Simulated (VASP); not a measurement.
# AlN: single point with LDA

AlN:

```
CELL_PARAMETERS angstrom
0.00000 2.18200 2.18200
2.18200 0.00000 2.18200
2.18200 2.18200 0.00000
ATOMIC_POSITIONS crystal
Al 0.00000 0.00000 0.00000
N 0.25000 0.25000 0.25000
```

```json
{"Program": "VASP 6.6.1", "Task": "single point", "Functional": "LDA", "Potentials or basis": "VASP PAW LDA potentials, release 64 (Al, N)", "Cutoff": "600 eV", "k mesh": "8 × 8 × 8", "Occupations": "gaussian, width 0.01 eV", "Spin": "no spin polarisation", "Dipole correction": "no", "Further INCAR settings": "ALGO = Normal; EDIFF = 1e-06; NBANDS = 11"}
```

The pressure is -2.6 GPa. The band gap on the k mesh is 3.22 eV (least direct gap 4.26 eV).

Levels at points of the mesh, in eV from the valence-band top:
| k point | band 1 | band 2 | band 3 | band 4 | band 5 | band 6 | band 7 | band 8 | band 9 |
| --- | --- | --- | --- | --- | --- | --- | --- | --- | --- |
| (0.00, 0.00, 0.00) | -14.84 | 0.00 | 0.00 | 0.00 | 4.26 | 12.36 | 12.36 | 12.36 | 17.55 |
| (0.50, 0.00, 0.00) | -12.71 | -5.92 | -0.49 | -0.49 | 7.29 | 9.78 | 10.98 | 10.98 | 17.78 |
| (0.50, 0.50, 0.00) | -12.05 | -4.96 | -1.80 | -1.80 | 3.22 | 8.43 | 13.79 | 15.52 | 15.52 |

It took 8.9 s on 1 thread of Intel Xeon 8481C, with other jobs on the host, peak memory 0.14 GiB.

A k mesh can miss the band edges.
